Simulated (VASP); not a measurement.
# ZnO (P6_3mc) in VASP: notebook

The runs below take ZnO through single point, with LDA.

All numbers are computed with VASP 6.6.1; they aren't measurements. Logs are shortened: lines on timing, memory, paths and dates and some standing lists are left out, and cuts for length are marked.

## Step 1: The cell of the first run

Symmetry: P6_3mc, No. 186, hexagonal system. The conventional cell has a = 3.162 Å, b = 3.162 Å, c = 5.113 Å, α = 90.00°, β = 90.00°, γ = 120.00°. Zn (site symmetry 3m) has 4 O at 1.93 Å within 2.6 Å. O (site symmetry 3m) has 4 Zn at 1.93 Å within 2.6 Å.

## Step 2: Single point, LDA

The input, INCAR:

```
ALGO = Normal ; EDIFF = 1E-6
ENCUT = 1340 ; GGA_COMPAT = F
ISIF = 2 ; ISMEAR = 0
LASPH = T ; LCHARG = F
LREAL = F ; LWAVE = F
NBANDS = 26 ; NELM = 120
PREC = Accurate ; SIGMA = 0.01
```

The input, KPOINTS:

```
k-points
0
Gamma
  8 8 4
```

The input, POSCAR:

```
ZnO
1.0
    3.1618046286      0.0000000000      0.0000000000
   -1.5809023143      2.7382031301      0.0000000000
    0.0000000000      0.0000000000      5.1129988516
Zn O
2 2
Direct
    0.3333333333      0.6666666667      0.5003524306
    0.6666666667      0.3333333333      0.0003524306
    0.6666666667      0.3333333333      0.3786575694
    0.3333333333      0.6666666667      0.8786575694
```

Potentials or basis: VASP PAW LDA potentials, release 64 (Zn, O_h).

On the command line:

```sh
> cat potpaw_LDA.64/Zn/POTCAR potpaw_LDA.64/O_h/POTCAR > POTCAR
> mpirun -np 1 vasp_std > vasp.out
```

OUTCAR:

```text
EDIFF = 1E-6
   ENCUT = 1340
   ISIF = 2
   ISMEAR = 0
   LASPH = T
   LREAL = F
   NELM = 120
   PREC = Accurate

 ion  position               nearest neighbor table
   1  0.333  0.667  0.500-   3 1.93   3 1.93   3 1.93   4 1.93
   2  0.667  0.333  0.000-   4 1.93   4 1.93   4 1.93   3 1.93
   3  0.667  0.333  0.379-   1 1.93   1 1.93   1 1.93   2 1.93
   4  0.333  0.667  0.879-   2 1.93   2 1.93   2 1.93   1 1.93

  LATTYP: Found a hexagonal cell.
 ALAT       =     3.1618046286
 C/A-ratio  =     1.6171141017

  Lattice vectors:

 A1 = (   3.1618046286,   0.0000000000,   0.0000000000)
 A2 = (  -1.5809023143,   2.7382031301,   0.0000000000)
 A3 = (   0.0000000000,   0.0000000000,   5.1129988516)

Analysis of symmetry for initial positions (statically):
=====================================================================
 Subroutine PRICEL returns:
 Original cell was already a primitive cell.

 Routine SETGRP: Setting up the symmetry group for a
 hexagonal supercell.

 Subroutine GETGRP returns: Found 12 space group operations
 (whereof  6 operations were pure point group operations)
 out of a pool of 24 trial point group operations.

The static configuration has the point symmetry C_3v.
 The point group associated with its full space group is C_6v.

Analysis of symmetry for dynamics (positions and initial velocities):
=====================================================================
 Subroutine PRICEL returns:
 Original cell was already a primitive cell.

 Routine SETGRP: Setting up the symmetry group for a
 hexagonal supercell.

 Subroutine GETGRP returns: Found 12 space group operations
 (whereof  6 operations were pure point group operations)
 out of a pool of 24 trial point group operations.

The dynamic configuration has the point symmetry C_3v.
 The point group associated with its full space group is C_6v.

 Subroutine INISYM returns: Found 12 space group operations
 (whereof  6 operations are pure point group operations),
 and found     1 'primitive' translations

----------------------------------------------------------------------------------------

                                     Primitive cell

  volume of cell :      44.2666

  direct lattice vectors                    reciprocal lattice vectors
[... 89 lines left out ...]
   ENCUT  = 1340.0 eV  98.49 Ry    9.92 a.u.   9.44  9.44 15.26*2*pi/ulx,y,z
   NELM   =    120;   NELMIN=  2; NELMDL= -5     # of ELM steps
   EDIFF  = 0.1E-05   stopping-criterion for ELM
   LREAL  =      F    real-space projection
   EDIFFG = 0.1E-04   stopping-criterion for IOM
   NSW    =      0    number of steps for IOM
   IBRION =     -1    ionic relax: 0-MD 1-quasi-New 2-CG
   NFREE  =      0    steps in history (QN), initial steepest desc. (CG)
   ISIF   =      2    stress and relaxation
   ISYM   =      2    0-nonsym 1-usesym 2-fastsym
   POTIM  = 0.5000    time-step for ionic-motion
   TEBEG  =    0.0;   TEEND  =   0.0 temperature during run
   PSTRESS=    0.0 pullay stress
   NELECT =      36.0000    total number of electrons
   NUPDOWN=      -1.0000    fix difference up-down
   EMIN   =  10.00;   EMAX   =-10.00  energy-range for DOS
   EFERMI =   0.00;   METHOD = LEGACY
   ISMEAR =     0;   SIGMA  =   0.01  broadening in eV -4-tet -1-fermi 0-gaus
   EFERMI_NEDOS =   21; number of points for ismear=-14 and -15
   IALGO  =     38    algorithm
   IMIX   =      4    mixing-type and parameters
     AMIX     =   0.40;   BMIX     =  1.00
     AMIX_MAG =   1.60;   BMIX_MAG =  1.00
  volume/ion in A,a.u.               =      11.07        74.68
  Fermi-wavevector in a.u.,A,eV,Ry     =   1.528094  2.887680 31.770593  2.335073
  Thomas-Fermi vector in A             =   2.635900
   LORBIT       =      0    0 simple, 1 ext, 2 COOP (PROOUT), +10 PAW based schemes
   GGA     = CA    functional components
   LHFCALC =     F    Hartree Fock is set to
   AEXX    =    0.0000 exact exchange contribution
   IVDW    =     0    specifies the selected vdW correction
   LEPSILON=     F    determine dielectric tensor
   LRPA    =     F    only Hartree local field effects (RPA)
 non-spin polarized calculation
 Gauss-broadening in eV      SIGMA  =   0.01
  energy-cutoff  :     1340.00
  volume of cell :       44.27
 maximum number of plane-waves:      4954
 NGX is ok and might be reduce to    40

 number of electron      36.0000000 magnetization

 Free energy of the ion-electron system (eV)
  ---------------------------------------------------
  ext. energy  EPLUGINS =         0.00000000
  ---------------------------------------------------
  free energy    TOTEN  =       -21.15143455 eV

  energy without entropy =      -21.15143455  energy(sigma->0) =      -21.15143455

 E-fermi :   2.0420     XC(G=0): -11.8581

 val. band max:        1.9369052637   @ k =   0.0000   0.0000   0.0000
 cond. band min:       2.7860460167   @ k =   0.0000   0.0000   0.0000
 fundamental gap:      0.8491407531
 Fermi energy:         2.0419839925

 k-point     1 :       0.0000    0.0000    0.0000
  band No.  band energies     occupation
      1     -16.4964      2.00000
      2     -15.6131      2.00000
      3      -4.3885      2.00000
      4      -4.2287      2.00000
      5      -4.2287      2.00000
      6      -4.1897      2.00000
[... 685 lines left out ...]
     25      15.8900      0.00000
     26      15.8900      0.00000

 [... further k-points ...]

------------------------ aborting loop because EDIFF is reached ----------------------------------------

  FORCE on cell =-STRESS in cart. coord.  units (eV):
  Direction    XX          YY          ZZ          XY          YZ          ZX
  --------------------------------------------------------------------------------------
  -------------------------------------------------------------------------------------
  Total        1.4580477      1.4580477      1.4509625     -0.0000000     -0.0000000     -0.0000000
  in kB       52.7722872     52.7722872     52.5158491     -0.0000000     -0.0000000     -0.0000000
  external PRESSURE =      52.6868078 kB  Pullay stress =       0.0000000 kB

 VOLUME and BASIS-vectors are now :
 -----------------------------------------------------------------------------
  energy-cutoff  :     1340.00
  volume of cell :       44.27
      direct lattice vectors                 reciprocal lattice vectors
     3.161804629  0.000000000  0.000000000     0.316275076  0.182601500  0.000000000
    -1.580902314  2.738203130  0.000000000     0.000000000  0.365203001  0.000000000
     0.000000000  0.000000000  5.112998852     0.000000000  0.000000000  0.195579938

 POSITION                                       TOTAL-FORCE (eV/Angst)
 -----------------------------------------------------------------------------------
     -0.00000      1.82547      2.55830        -0.000000      0.000000      0.001389
      1.58090      0.91273      0.00180        -0.000000      0.000000      0.001389
      1.58090      0.91273      1.93608         0.000000     -0.000000     -0.001389
     -0.00000      1.82547      4.49258        -0.000000      0.000000     -0.001389
 -----------------------------------------------------------------------------------
    total drift:                                0.000000     -0.000000     -0.000272

  FREE ENERGIE OF THE ION-ELECTRON SYSTEM (eV)
  ---------------------------------------------------
  free  energy   TOTEN  =       -21.1514345540 eV

  energy  without entropy=      -21.1514345540  energy(sigma->0) =      -21.15143455
```

OSZICAR:

```text
N       E                     dE             d eps       ncg     rms          rms(c)
DAV:   1     0.443267978019E+03    0.44327E+03   -0.31638E+04  1576   0.389E+03
DAV:   2     0.512687442860E+02   -0.39200E+03   -0.36711E+03  1624   0.674E+02
DAV:   3    -0.204005101804E+02   -0.71669E+02   -0.68892E+02  1812   0.218E+02
DAV:   4    -0.241852319108E+02   -0.37847E+01   -0.37539E+01  1708   0.551E+01
DAV:   5    -0.242215131364E+02   -0.36281E-01   -0.36258E-01  1794   0.545E+00    0.164E+01
DAV:   6    -0.210421301765E+02    0.31794E+01   -0.55356E+00  2526   0.595E+01    0.104E+01
DAV:   7    -0.212224448583E+02   -0.18031E+00   -0.27799E+00  1738   0.165E+01    0.613E+00
DAV:   8    -0.211996331752E+02    0.22812E-01   -0.57722E-01  2114   0.701E+00    0.184E+00
DAV:   9    -0.211494145762E+02    0.50219E-01   -0.90594E-02  2262   0.603E+00    0.435E-01
DAV:  10    -0.211514473499E+02   -0.20328E-02   -0.43945E-02  1580   0.168E+00    0.794E-02
DAV:  11    -0.211514616308E+02   -0.14281E-04   -0.81792E-04  1932   0.538E-01    0.422E-02
DAV:  12    -0.211514355557E+02    0.26075E-04   -0.19808E-04  1880   0.404E-01    0.107E-02
DAV:  13    -0.211514350573E+02    0.49848E-06   -0.13915E-05  2302   0.821E-02    0.802E-03
DAV:  14    -0.211514345540E+02    0.50327E-06   -0.39439E-06  1328   0.254E-02
   1 F= -.21151435E+02 E0= -.21151435E+02  d E =-.491206E-52
```

It took 1.8 min on 1 thread of AMD EPYC 7R13 (Zen 3), shared host; peak memory 0.29 GiB.

What came out:

- Free energy: -21.1514 eV
- Pressure: 5.3 GPa
- Band gap on the k mesh: 0.85 eV

Caveat: the cell stands under pressure.

## Step 3: Single point, LDA

This run uses another cell than the first one, of 11.48 Å³/atom.

The input, INCAR:

```
SYSTEM = ZnO
  ALGO = Normal
  EDIFF = 1E-6
  ENCUT = 1340
  GGA = CA
  GGA_COMPAT = .FALSE.
  ISIF = 2
  ISMEAR = 0
  LASPH = .TRUE.
  LCHARG = .FALSE.
  LREAL = .FALSE.
  LWAVE = .FALSE.
  NBANDS = 26
  NELM = 120
  PREC = Accurate
  SIGMA = 0.01
```

The input, KPOINTS:

```
k-points
0
G
  8 8 4
  0 0 0
```

The input, POSCAR:

```
ZnO
1.0
    3.2006156128      0.0000000000      0.0000000000
   -1.6003078064      2.7718144284      0.0000000000
    0.0000000000      0.0000000000      5.1741698040
Zn O
2 2
Direct
    0.3333333333      0.6666666667      0.5002674079
    0.6666666667      0.3333333333      0.0002674079
    0.6666666667      0.3333333333      0.3787425921
    0.3333333333      0.6666666667      0.8787425921
```

Potentials or basis: VASP PAW LDA potentials, release 64 (Zn, O_h).

On the command line:

```sh
> cat potpaw_LDA.64/Zn/POTCAR potpaw_LDA.64/O_h/POTCAR > POTCAR
> mpirun -np 1 vasp_std > vasp.out
```

OUTCAR:

```text
SYSTEM = ZnO
   EDIFF = 1E-6
   ENCUT = 1340
   GGA = CA
   ISIF = 2
   ISMEAR = 0
   LASPH = .TRUE.
   LREAL = .FALSE.
   NELM = 120
   PREC = Accurate

 ion  position               nearest neighbor table
   1  0.333  0.667  0.500-   3 1.95   3 1.95   3 1.95   4 1.96
   2  0.667  0.333  0.000-   4 1.95   4 1.95   4 1.95   3 1.96
   3  0.667  0.333  0.379-   1 1.95   1 1.95   1 1.95   2 1.96
   4  0.333  0.667  0.879-   2 1.95   2 1.95   2 1.95   1 1.96

  LATTYP: Found a hexagonal cell.
[... 896 lines left out ...]

  FORCE on cell =-STRESS in cart. coord.  units (eV):
  Direction    XX          YY          ZZ          XY          YZ          ZX
  --------------------------------------------------------------------------------------
  -------------------------------------------------------------------------------------
  Total       -0.2816772     -0.2816772     -0.2858704      0.0000000     -0.0000000      0.0000000
  in kB       -9.8315938     -9.8315938     -9.9779540      0.0000000     -0.0000000      0.0000000
  external PRESSURE =      -9.8803805 kB  Pullay stress =       0.0000000 kB

 VOLUME and BASIS-vectors are now :
 -----------------------------------------------------------------------------
  energy-cutoff  :     1340.00
  volume of cell :       45.90
      direct lattice vectors                 reciprocal lattice vectors
     3.200615613  0.000000000  0.000000000     0.312439893  0.180387256  0.000000000
    -1.600307806  2.771814428  0.000000000     0.000000000  0.360774513  0.000000000
     0.000000000  0.000000000  5.174169804     0.000000000  0.000000000  0.193267720

 POSITION                                       TOTAL-FORCE (eV/Angst)
 -----------------------------------------------------------------------------------
     -0.00000      1.84788      2.58847         0.000000     -0.000000      0.001233
      1.60031      0.92394      0.00138        -0.000000      0.000000      0.001233
      1.60031      0.92394      1.95968        -0.000000      0.000000     -0.001233
     -0.00000      1.84788      4.54676         0.000000     -0.000000     -0.001233
 -----------------------------------------------------------------------------------
    total drift:                                0.000000     -0.000000     -0.000126

  FREE ENERGIE OF THE ION-ELECTRON SYSTEM (eV)
  ---------------------------------------------------
  free  energy   TOTEN  =       -21.1752289714 eV

  energy  without entropy=      -21.1752289714  energy(sigma->0) =      -21.17522897
```

stdout:

```text
POSCAR found type information on POSCAR ZnO
 POSCAR found :  2 types and       4 ions
 scaLAPACK will be used
 LDA part: xc-table for (Slater(with rela. corr.)+CA(PZ))
 , standard interpolation
 POSCAR, INCAR and KPOINTS ok, starting setup
 FFT: planning ... GRIDC
 FFT: planning ... GRID_SOFT
 FFT: planning ... GRID
 WAVECAR not read
 entering main loop
```

Run time: 1.8 min. Hardware: 1 thread of Intel Xeon 6975P-C (Granite Rapids), shared host; peak memory 0.32 GiB.

Results:

```yaml
Free_energy: -21.1752 eV
Pressure: -1.0 GPa
Band_gap_on_the_k_mesh: 0.79 eV
```

Caveat: semilocal functionals underestimate gaps, and a narrow one can read as zero.
